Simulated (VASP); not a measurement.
# Te3O (P4/mmm) in VASP: single point with PBE

Aim: the single point of Te3O with PBE.

Everything below comes from runs of VASP 6.6.1. Logs are shortened: lines on timing, memory, paths and dates and some standing lists are left out, and cuts for length are marked.

## 1. The cell of the first run

It takes space group P4/mmm (No. 123, tetragonal). Conventional cell: a = 3.223 Å, b = 3.223 Å, c = 9.080 Å, α = 90.00°, β = 90.00°, γ = 90.00°. Te (site symmetry 4mm) has 4 O at 2.68 Å and 5 Te at 2.82 to 3.22 Å within 3.5 Å. Te (site symmetry 4/mmm) has 12 Te at 3.22 to 3.87 Å within 4.2 Å. O (site symmetry 4/mmm) has 8 Te at 2.68 Å and 4 O at 3.22 Å within 3.5 Å.

The cell was generated, and may not be a known phase.

## 2. Single point, PBE

INCAR

```
SYSTEM = Te3O
PREC = Accurate
ENCUT = 600
EDIFF = 1E-6
ISMEAR = 0
SIGMA = 0.2
LREAL = .FALSE.
LASPH = .TRUE.
NELM = 120
ALGO = Normal
ISIF = 2
LWAVE = .FALSE.
LCHARG = .FALSE.
GGA = PE
NBANDS = 20
GGA_COMPAT = .FALSE.
```

KPOINTS

```
regular mesh
0
G
  6 6 2
  0 0 0
```

POSCAR

```
Te3O
1.0
    3.2226542795      0.0000000000      0.0000000000
    0.0000000000      3.2226542795      0.0000000000
    0.0000000000      0.0000000000      9.0804379037
Te O
3 1
Direct
    0.5000000000      0.5000000000      0.8449631195
    0.0000000000      0.0000000000      0.5000000000
    0.5000000000      0.5000000000      0.1550368805
    0.0000000000      0.0000000000      0.0000000000
```

Potentials or basis: VASP PAW PBE potentials, release 64 (Te, O).

Command:

```bash
cat potpaw_PBE.64/Te/POTCAR potpaw_PBE.64/O/POTCAR > POTCAR
mpirun -np 1 vasp_std > vasp.out
```

OUTCAR:

```text
SYSTEM = Te3O
   PREC = Accurate
   ENCUT = 600
   EDIFF = 1E-6
   ISMEAR = 0
   LREAL = .FALSE.
   LASPH = .TRUE.
   NELM = 120
   ISIF = 2
   GGA = PE

 ion  position               nearest neighbor table
   1  0.500  0.500  0.845-   4 2.68   4 2.68   4 2.68   4 2.68   3 2.82
   2  0.000  0.000  0.500-
   3  0.500  0.500  0.155-   4 2.68   4 2.68   4 2.68   4 2.68   1 2.82
   4  0.000  0.000  0.000-   1 2.68   3 2.68   1 2.68   3 2.68   1 2.68   3 2.68   1 2.68   3 2.68

  LATTYP: Found a simple tetragonal cell.
 ALAT       =     3.2226542795
 C/A-ratio  =     2.8176891209

  Lattice vectors:

 A1 = (   3.2226542795,   0.0000000000,   0.0000000000)
 A2 = (   0.0000000000,   3.2226542795,   0.0000000000)
 A3 = (   0.0000000000,   0.0000000000,   9.0804379037)

Analysis of symmetry for initial positions (statically):
=====================================================================
 Subroutine PRICEL returns:
 Original cell was already a primitive cell.

 Routine SETGRP: Setting up the symmetry group for a
 simple tetragonal supercell.

 Subroutine GETGRP returns: Found 16 space group operations
 (whereof 16 operations were pure point group operations)
 out of a pool of 16 trial point group operations.

The static configuration has the point symmetry D_4h.

Analysis of symmetry for dynamics (positions and initial velocities):
=====================================================================
 Subroutine PRICEL returns:
 Original cell was already a primitive cell.

 Routine SETGRP: Setting up the symmetry group for a
 simple tetragonal supercell.

 Subroutine GETGRP returns: Found 16 space group operations
 (whereof 16 operations were pure point group operations)
 out of a pool of 16 trial point group operations.

The dynamic configuration has the point symmetry D_4h.

 Subroutine INISYM returns: Found 16 space group operations
 (whereof 16 operations are pure point group operations),
 and found     1 'primitive' translations

----------------------------------------------------------------------------------------

                                     Primitive cell

  volume of cell :      94.3049

  direct lattice vectors                    reciprocal lattice vectors
     3.222654279  0.000000000  0.000000000     0.310303220  0.000000000  0.000000000
     0.000000000  3.222654279  0.000000000     0.000000000  0.310303220  0.000000000
     0.000000000  0.000000000  9.080437904     0.000000000  0.000000000  0.110126847

  length of vectors
     3.222654279  3.222654279  9.080437904     0.310303220  0.310303220  0.110126847

  position of ions in fractional coordinates (direct lattice)
     0.500000000  0.500000000  0.844963120
     0.000000000  0.000000000  0.500000000
     0.500000000  0.500000000  0.155036880
     0.000000000  0.000000000  0.000000000

  ion indices of the primitive-cell ions
   primitive index   ion index
                 1           1
                 2           2
                 3           3
                 4           4

----------------------------------------------------------------------------------------

 KPOINTS: regular mesh

Automatic generation of k-mesh.
 Grid dimensions read from file:
 generate k-points for:    6    6    2

 Generating k-lattice:

  Cartesian coordinates                     Fractional coordinates (reciprocal lattice)
     0.051717203  0.000000000  0.000000000     0.166666667  0.000000000  0.000000000
     0.000000000  0.051717203  0.000000000     0.000000000  0.166666667  0.000000000
     0.000000000  0.000000000  0.055063424     0.000000000  0.000000000  0.500000000

  Length of vectors
     0.051717203  0.051717203  0.055063424

  Shift w.r.t. Gamma in fractional coordinates (k-lattice)
     0.000000000  0.000000000  0.000000000

 Subroutine IBZKPT returns following result:
 ===========================================

 Found     20 irreducible k-points:

 Following reciprocal coordinates:
            Coordinates               Weight
  0.000000  0.000000  0.000000      1.000000
  0.166667  0.000000  0.000000      4.000000
  0.333333  0.000000  0.000000      4.000000
  0.500000  0.000000  0.000000      2.000000
  0.166667  0.166667  0.000000      4.000000
  0.333333  0.166667  0.000000      8.000000
[... 12 lines left out ...]
  0.500000  0.333333  0.500000      4.000000
  0.500000  0.500000  0.500000      1.000000
   k-points           NKPTS =     20   k-points in BZ     NKDIM =     20   number of bands    NBANDS=     20
   number of dos      NEDOS =    301   number of ions     NIONS =      4
   total plane-waves  NPLWV =  62720
   dimension x,y,z NGX =    28 NGY =   28 NGZ =   80
   dimension x,y,z NGXF=    56 NGYF=   56 NGZF=  160
   ions per type =               3   1
   NGX,Y,Z   is equivalent  to a cutoff of  14.44, 14.44, 14.65 a.u.
   NGXF,Y,Z  is equivalent  to a cutoff of  28.89, 28.89, 29.29 a.u.
 SYSTEM =  Te3O
   PREC   = accura    normal or accurate (medium, high low for compatibility)
   ISTART =      0    job   : 0-new  1-cont  2-samecut
   ICHARG =      2    charge: 1-file 2-atom 10-const
   ISPIN  =      1    spin polarized calculation?
   LNONCOLLINEAR =      F non collinear calculations
   LSORBIT =      F    spin-orbit coupling
   LASPH  =      T    aspherical Exc in radial PAW
   ENCUT  =  600.0 eV  44.10 Ry    6.64 a.u.   6.44  6.44 18.14*2*pi/ulx,y,z
   NELM   =    120;   NELMIN=  2; NELMDL= -5     # of ELM steps
   EDIFF  = 0.1E-05   stopping-criterion for ELM
   LREAL  =      F    real-space projection
   EDIFFG = 0.1E-04   stopping-criterion for IOM
   NSW    =      0    number of steps for IOM
   IBRION =     -1    ionic relax: 0-MD 1-quasi-New 2-CG
   NFREE  =      0    steps in history (QN), initial steepest desc. (CG)
   ISIF   =      2    stress and relaxation
   ISYM   =      2    0-nonsym 1-usesym 2-fastsym
   POTIM  = 0.5000    time-step for ionic-motion
   TEBEG  =    0.0;   TEEND  =   0.0 temperature during run
   PSTRESS=    0.0 pullay stress
   NELECT =      24.0000    total number of electrons
   NUPDOWN=      -1.0000    fix difference up-down
   EMIN   =  10.00;   EMAX   =-10.00  energy-range for DOS
   EFERMI =   0.00;   METHOD = LEGACY
   ISMEAR =     0;   SIGMA  =   0.20  broadening in eV -4-tet -1-fermi 0-gaus
   EFERMI_NEDOS =   21; number of points for ismear=-14 and -15
   IALGO  =     38    algorithm
   IMIX   =      4    mixing-type and parameters
     AMIX     =   0.40;   BMIX     =  1.00
     AMIX_MAG =   1.60;   BMIX_MAG =  1.00
  volume/ion in A,a.u.               =      23.58       159.10
  Fermi-wavevector in a.u.,A,eV,Ry     =   1.037450  1.960496 14.643984  1.076302
  Thomas-Fermi vector in A             =   2.171888
   LORBIT       =      0    0 simple, 1 ext, 2 COOP (PROOUT), +10 PAW based schemes
   GGA     = PE    functional components
   LHFCALC =     F    Hartree Fock is set to
   AEXX    =    0.0000 exact exchange contribution
   IVDW    =     0    specifies the selected vdW correction
   LEPSILON=     F    determine dielectric tensor
   LRPA    =     F    only Hartree local field effects (RPA)
 non-spin polarized calculation
 Gauss-broadening in eV      SIGMA  =   0.20
  energy-cutoff  :      600.00
  volume of cell :       94.30
 maximum number of plane-waves:      3173
 NGX is ok and might be reduce to    28

 number of electron      23.9999997 magnetization

 Free energy of the ion-electron system (eV)
  ---------------------------------------------------
  ext. energy  EPLUGINS =         0.00000000
  ---------------------------------------------------
  free energy    TOTEN  =       -13.02021221 eV

  energy without entropy =      -12.96801722  energy(sigma->0) =      -12.99411471

 E-fermi :   7.3873     XC(G=0): -10.0802

 val. band max:        7.2556611745   @ k =   0.3333   0.3333   0.5000
 cond. band min:       7.3907705629   @ k =   0.3333   0.3333   0.0000
 fundamental gap:      0.1351093884
 Fermi energy:         7.3873453544

 k-point     1 :       0.0000    0.0000    0.0000
  band No.  band energies     occupation
      1     -11.1543      2.00000
      2      -5.4599      2.00000
      3      -5.1553      2.00000
      4      -4.4465      2.00000
      5       3.0908      2.00000
      6       3.1302      2.00000
[... 12 lines left out ...]
     19      14.3622      0.00000
     20      14.4593      0.00000

 k-point     2 :       0.1667    0.0000    0.0000
  band No.  band energies     occupation
      1     -10.9712      2.00000
      2      -5.2823      2.00000
      3      -4.8211      2.00000
      4      -4.3841      2.00000
      5       2.3321      2.00000
      6       3.4332      2.00000
[... 12 lines left out ...]
     19      15.1265      0.00000
     20      15.5422      0.00000

 k-point     3 :       0.3333    0.0000    0.0000
  band No.  band energies     occupation
      1     -10.5506      2.00000
      2      -5.2440      2.00000
      3      -3.9340      2.00000
      4      -3.8847      2.00000
      5       1.8799      2.00000
      6       2.4720      2.00000
[... 12 lines left out ...]
     19      14.7742      0.00000
     20      16.1197      0.00000

 k-point     4 :       0.5000    0.0000    0.0000
  band No.  band energies     occupation
      1     -10.3021      2.00000
      2      -5.4029      2.00000
      3      -3.3519      2.00000
      4      -3.2489      2.00000
      5       1.1788      2.00000
      6       1.5773      2.00000
[... 337 lines left out ...]
 k-point    19 :       0.5000    0.3333    0.5000
  band No.  band energies     occupation
      1     -10.0448      2.00000
      2      -4.1641      2.00000
      3      -2.1837      2.00000
      4      -2.1129      2.00000
      5       1.2017      2.00000
      6       2.0164      2.00000
[... 12 lines left out ...]
     19      13.3478      0.00000
     20      13.3584      0.00000

 k-point    20 :       0.5000    0.5000    0.5000
  band No.  band energies     occupation
      1      -9.9528      2.00000
      2      -3.4634      2.00000
      3      -1.5577      2.00000
      4      -1.4952      2.00000
      5       0.7913      2.00000
      6       0.7913      2.00000
[... 12 lines left out ...]
     19      13.1911      0.00000
     20      13.3843      0.00000

------------------------ aborting loop because EDIFF is reached ----------------------------------------

  FORCE on cell =-STRESS in cart. coord.  units (eV):
  Direction    XX          YY          ZZ          XY          YZ          ZX
  --------------------------------------------------------------------------------------
  -------------------------------------------------------------------------------------
  Total       -0.2055978     -0.2055978     -0.1988485      0.0000000      0.0000000      0.0000000
  in kB       -3.4929701     -3.4929701     -3.3783041      0.0000000      0.0000000      0.0000000
  external PRESSURE =      -3.4547481 kB  Pullay stress =       0.0000000 kB

 VOLUME and BASIS-vectors are now :
 -----------------------------------------------------------------------------
  energy-cutoff  :      600.00
  volume of cell :       94.30
      direct lattice vectors                 reciprocal lattice vectors
     3.222654279  0.000000000  0.000000000     0.310303220  0.000000000  0.000000000
     0.000000000  3.222654279  0.000000000     0.000000000  0.310303220  0.000000000
     0.000000000  0.000000000  9.080437904     0.000000000  0.000000000  0.110126847

 POSITION                                       TOTAL-FORCE (eV/Angst)
 -----------------------------------------------------------------------------------
      1.61133      1.61133      7.67264        -0.000000      0.000000      0.023850
      0.00000      0.00000      4.54022         0.000000     -0.000000     -0.000000
      1.61133      1.61133      1.40780        -0.000000      0.000000     -0.023850
      0.00000      0.00000      0.00000         0.000000     -0.000000     -0.000000
 -----------------------------------------------------------------------------------
    total drift:                               -0.000000     -0.000000      0.000000

  FREE ENERGIE OF THE ION-ELECTRON SYSTEM (eV)
  ---------------------------------------------------
  free  energy   TOTEN  =       -13.0202122101 eV

  energy  without entropy=      -12.9680172195  energy(sigma->0) =      -12.99411471
```

Run time: 52 s. Hardware: 1 thread of Intel Xeon 8481C, shared host; peak memory 0.25 GiB.

What came out:

| Item | Value |
| --- | --- |
| Free energy | -13.0202 eV |
| Pressure | -0.3 GPa |
| Largest force | 0.024 eV/Å |
| Band gap on the k mesh | zero (bands 12 and 13 overlap by 3.42 eV) |

Forces in eV/Å, atoms in the order of the input:
```
Te   0.000  0.000  0.024
Te   0.000  0.000  0.000
Te   0.000  0.000 -0.024
O    0.000  0.000  0.000
```

Caveat: spin-orbit coupling is left out, which moves the levels of the heavy elements; this functional lacks dispersion, which binds layers or chains, so the pressure and a relaxed spacing across them are unreliable.

The gap in the log of VASP goes by the Fermi energy; the results here count the filled bands.